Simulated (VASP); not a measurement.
# LiFeSe2Cl6 (Fm-3m) in VASP: a series of runs, part 2 of 2

VASP 6.6.1. Earlier steps stand in the parts before.

## Step 3: Single point, PBE

INCAR reads:

```
SYSTEM = LiFeSe2Cl6
ALGO = Fast ; EDIFF = 1E-7
ENCUT = 520 ; GGA = PE
ISIF = 2 ; ISMEAR = -1
LASPH = .True. ; LCHARG = .False.
LREAL = .False. ; LWAVE = .False.
NBANDS = 44 ; NELM = 100
PREC = Accurate ; SIGMA = 0.1
```

KPOINTS reads:

```
k-points
0
Gamma
  4 4 4
  0 0 0
```

POSCAR reads:

```
LiFeSe2Cl6
1.0
    0.0000000000      4.8359149300      4.8359149300
    4.8359149300      0.0000000000      4.8359149300
    4.8359149300      4.8359149300      0.0000000000
Se Fe Cl Li
2 1 6 1
Direct
    0.7500000000      0.7500000000      0.7500000000
    0.2500000000      0.2500000000      0.2500000000
    0.0000000000      0.0000000000      0.0000000000
    0.7696000000      0.7696000000      0.2304000000
    0.2304000000      0.2304000000      0.7696000000
    0.2304000000      0.7696000000      0.7696000000
    0.7696000000      0.2304000000      0.2304000000
    0.7696000000      0.2304000000      0.7696000000
    0.2304000000      0.7696000000      0.2304000000
    0.5000000000      0.5000000000      0.5000000000
```

Potentials or basis: VASP PAW PBE potentials, release 64 (Se, Fe, Cl, Li_sv).

Started as:

```bash
> cat potpaw_PBE.64/Se/POTCAR potpaw_PBE.64/Fe/POTCAR potpaw_PBE.64/Cl/POTCAR potpaw_PBE.64/Li_sv/POTCAR > POTCAR
> mpirun -np 1 vasp_std > vasp.out
```

OUTCAR:

```text
SYSTEM = LiFeSe2Cl6
   EDIFF = 1E-7
   ENCUT = 520
   GGA = PE
   ISIF = 2
   ISMEAR = -1
   LASPH = .True.
   LREAL = .False.
   NELM = 100
   PREC = Accurate

 ion  position               nearest neighbor table
   1  0.750  0.750  0.750-
   2  0.250  0.250  0.250-
   3  0.000  0.000  0.000-   4 2.23   5 2.23   6 2.23   7 2.23   8 2.23   9 2.23
   4  0.770  0.770  0.230-   3 2.23  10 2.61
   5  0.230  0.230  0.770-   3 2.23  10 2.61
   6  0.230  0.770  0.770-   3 2.23  10 2.61
   7  0.770  0.230  0.230-   3 2.23  10 2.61
   8  0.770  0.230  0.770-   3 2.23  10 2.61
   9  0.230  0.770  0.230-   3 2.23  10 2.61
  10  0.500  0.500  0.500-   4 2.61   5 2.61   6 2.61   7 2.61   8 2.61   9 2.61

  LATTYP: Found a face centered cubic cell.
 ALAT       =     9.6718298600

  Lattice vectors:

 A1 = (   0.0000000000,   4.8359149300,   4.8359149300)
 A2 = (   4.8359149300,   0.0000000000,   4.8359149300)
 A3 = (   4.8359149300,   4.8359149300,   0.0000000000)

Analysis of symmetry for initial positions (statically):
=====================================================================
 Subroutine PRICEL returns:
 Original cell was already a primitive cell.

 Routine SETGRP: Setting up the symmetry group for a
 face centered cubic supercell.

 Subroutine GETGRP returns: Found 48 space group operations
 (whereof 48 operations were pure point group operations)
 out of a pool of 48 trial point group operations.

The static configuration has the point symmetry O_h .

Analysis of symmetry for dynamics (positions and initial velocities):
=====================================================================
 Subroutine PRICEL returns:
 Original cell was already a primitive cell.

 Routine SETGRP: Setting up the symmetry group for a
 face centered cubic supercell.

 Subroutine GETGRP returns: Found 48 space group operations
 (whereof 48 operations were pure point group operations)
 out of a pool of 48 trial point group operations.

The dynamic configuration has the point symmetry O_h .

 Subroutine INISYM returns: Found 48 space group operations
 (whereof 48 operations are pure point group operations),
 and found     1 'primitive' translations

----------------------------------------------------------------------------------------

                                     Primitive cell

  volume of cell :     226.1861

  direct lattice vectors                    reciprocal lattice vectors
     0.000000000  4.835914930  4.835914930    -0.103393051  0.103393051  0.103393051
     4.835914930  0.000000000  4.835914930     0.103393051 -0.103393051  0.103393051
     4.835914930  4.835914930  0.000000000     0.103393051  0.103393051 -0.103393051

  length of vectors
     6.839016480  6.839016480  6.839016480     0.179082018  0.179082018  0.179082018

  position of ions in fractional coordinates (direct lattice)
     0.750000000  0.750000000  0.750000000
     0.250000000  0.250000000  0.250000000
     0.000000000  0.000000000  0.000000000
[... 51 lines left out ...]
  0.500000  0.000000  0.000000      4.000000
  0.250000  0.250000  0.000000      6.000000
  0.500000  0.250000  0.000000     24.000000
 -0.250000  0.250000  0.000000     12.000000
  0.500000  0.500000  0.000000      3.000000
 -0.250000  0.500000  0.250000      6.000000
   k-points           NKPTS =      8   k-points in BZ     NKDIM =      8   number of bands    NBANDS=     44
   number of dos      NEDOS =    301   number of ions     NIONS =     10
   total plane-waves  NPLWV = 157464
   dimension x,y,z NGX =    54 NGY =   54 NGZ =   54
   dimension x,y,z NGXF=   108 NGYF=  108 NGZF=  108
   ions per type =               2   1   6   1
   NGX,Y,Z   is equivalent  to a cutoff of  13.13, 13.13, 13.13 a.u.
   NGXF,Y,Z  is equivalent  to a cutoff of  26.25, 26.25, 26.25 a.u.
 SYSTEM =  LiFeSe2Cl6
   PREC   = accura    normal or accurate (medium, high low for compatibility)
   ISTART =      0    job   : 0-new  1-cont  2-samecut
   ICHARG =      2    charge: 1-file 2-atom 10-const
   ISPIN  =      1    spin polarized calculation?
   LNONCOLLINEAR =      F non collinear calculations
   LSORBIT =      F    spin-orbit coupling
   LASPH  =      T    aspherical Exc in radial PAW
   ENCUT  =  520.0 eV  38.22 Ry    6.18 a.u.  12.72 12.72 12.72*2*pi/ulx,y,z
   NELM   =    100;   NELMIN=  2; NELMDL= -5     # of ELM steps
   EDIFF  = 0.1E-06   stopping-criterion for ELM
   LREAL  =      F    real-space projection
   EDIFFG = 0.1E-05   stopping-criterion for IOM
   NSW    =      0    number of steps for IOM
   IBRION =     -1    ionic relax: 0-MD 1-quasi-New 2-CG
   NFREE  =      0    steps in history (QN), initial steepest desc. (CG)
   ISIF   =      2    stress and relaxation
   ISYM   =      2    0-nonsym 1-usesym 2-fastsym
   POTIM  = 0.5000    time-step for ionic-motion
   TEBEG  =    0.0;   TEEND  =   0.0 temperature during run
   PSTRESS=    0.0 pullay stress
   NELECT =      65.0000    total number of electrons
   NUPDOWN=      -1.0000    fix difference up-down
   EMIN   =  10.00;   EMAX   =-10.00  energy-range for DOS
   EFERMI =   0.00;   METHOD = LEGACY
   ISMEAR =    -1;   SIGMA  =   0.10  broadening in eV -4-tet -1-fermi 0-gaus
   EFERMI_NEDOS =   21; number of points for ismear=-14 and -15
   IALGO  =     68    algorithm
   IMIX   =      4    mixing-type and parameters
     AMIX     =   0.40;   BMIX     =  1.00
     AMIX_MAG =   1.60;   BMIX_MAG =  1.00
  volume/ion in A,a.u.               =      22.62       152.64
  Fermi-wavevector in a.u.,A,eV,Ry     =   1.080332  2.041532 15.879598  1.167118
  Thomas-Fermi vector in A             =   2.216320
   LORBIT       =      0    0 simple, 1 ext, 2 COOP (PROOUT), +10 PAW based schemes
   GGA     = PE    functional components
   LHFCALC =     F    Hartree Fock is set to
   AEXX    =    0.0000 exact exchange contribution
   IVDW    =     0    specifies the selected vdW correction
   LEPSILON=     F    determine dielectric tensor
   LRPA    =     F    only Hartree local field effects (RPA)
 non-spin polarized calculation
 RMM-DIIS sequential band-by-band and
  energy-cutoff  :      520.00
  volume of cell :      226.19
 maximum number of plane-waves:      6116
 NGX is ok and might be reduce to    54
   NGX = 25   NGY = 25   NGZ = 25

 number of electron      64.9999985 magnetization

 Free energy of the ion-electron system (eV)
  ---------------------------------------------------
  ext. energy  EPLUGINS =         0.00000000
  ---------------------------------------------------
  free energy    TOTEN  =       -29.72561026 eV

  energy without entropy =      -29.36169696  energy(sigma->0) =      -29.54365361

 E-fermi :   1.7723     XC(G=0):  -8.9579

 val. band max:        1.7719875883   @ k =   0.5000   0.2500   0.0000
 cond. band min:       1.8595728789   @ k =  -0.2500   0.5000   0.2500
 fundamental gap:      0.0875852906
 Fermi energy:         1.7723458925

 k-point     1 :       0.0000    0.0000    0.0000
  band No.  band energies     occupation
      1     -44.3585      2.00000
      2     -13.8363      2.00000
      3     -12.8866      2.00000
      4     -12.8866      2.00000
      5     -12.8866      2.00000
      6     -12.6161      2.00000
[... 365 lines left out ...]
     43      10.7573      0.00000
     44      10.8703      0.00000

------------------------ aborting loop because EDIFF is reached ----------------------------------------

  FORCE on cell =-STRESS in cart. coord.  units (eV):
  Direction    XX          YY          ZZ          XY          YZ          ZX
  --------------------------------------------------------------------------------------
  -------------------------------------------------------------------------------------
  Total       -2.6386313     -2.6386313     -2.6386313     -0.0000000     -0.0000000      0.0000000
  in kB      -18.6906041    -18.6906041    -18.6906041     -0.0000000     -0.0000000      0.0000000
  external PRESSURE =     -18.6906041 kB  Pullay stress =       0.0000000 kB

 VOLUME and BASIS-vectors are now :
 -----------------------------------------------------------------------------
  energy-cutoff  :      520.00
  volume of cell :      226.19
      direct lattice vectors                 reciprocal lattice vectors
     0.000000000  4.835914930  4.835914930    -0.103393051  0.103393051  0.103393051
     4.835914930  0.000000000  4.835914930     0.103393051 -0.103393051  0.103393051
     4.835914930  4.835914930  0.000000000     0.103393051  0.103393051 -0.103393051

 POSITION                                       TOTAL-FORCE (eV/Angst)
 -----------------------------------------------------------------------------------
      7.25387      7.25387      7.25387        -0.000000     -0.000000      0.000000
      2.41796      2.41796      2.41796         0.000000      0.000000      0.000000
      0.00000      0.00000      0.00000        -0.000000      0.000000      0.000000
      4.83591      4.83591      7.44344        -0.000000      0.000000     -0.163520
      4.83591      4.83591      2.22839        -0.000000      0.000000      0.163520
      7.44344      4.83591      4.83591        -0.163520      0.000000      0.000000
      2.22839      4.83591      4.83591         0.163520      0.000000      0.000000
      4.83591      7.44344      4.83591        -0.000000     -0.163520      0.000000
      4.83591      2.22839      4.83591        -0.000000      0.163520      0.000000
      4.83591      4.83591      4.83591         0.000000     -0.000000      0.000000
 -----------------------------------------------------------------------------------
    total drift:                               -0.000000     -0.000000      0.000000

  FREE ENERGIE OF THE ION-ELECTRON SYSTEM (eV)
  ---------------------------------------------------
  free  energy   TOTEN  =       -29.7256102560 eV

  energy  without entropy=      -29.3616969645  energy(sigma->0) =      -29.54365361
```

It took 4.7 min on 1 thread of Intel Xeon Platinum 8488C (Sapphire Rapids), shared host; peak memory 0.43 GiB.

What came out:

```
Free energy            : -29.7256 eV
Largest force          : 0.164 eV/Å
Band gap on the k mesh : zero (an odd number of electrons rules out a gap without spin polarisation)
```

Forces on the atoms (eV/Å):
```
Se   0.000  0.000  0.000
Se   0.000  0.000  0.000
Fe   0.000  0.000  0.000
Cl   0.000  0.000 -0.164
Cl   0.000  0.000  0.164
Cl  -0.164  0.000  0.000
Cl   0.164  0.000  0.000
Cl   0.000 -0.164  0.000
Cl   0.000  0.164  0.000
Li   0.000  0.000  0.000
```

Caveat: the cutoff is under 1.25 times the usual one of these potentials, so pressure, stress and relaxed cells hold a basis-set (Pulay) error; an odd number of electrons without spin polarisation forces a metal; a magnetic or distorted state may lie lower; the run has no spin polarisation; semilocal functionals often make such compounds metallic where correlation or magnetic order opens a gap, which also shifts bond lengths. With open d or f shells a metallic result of PBE can be an artefact of self-interaction; +U or a hybrid may open a gap.
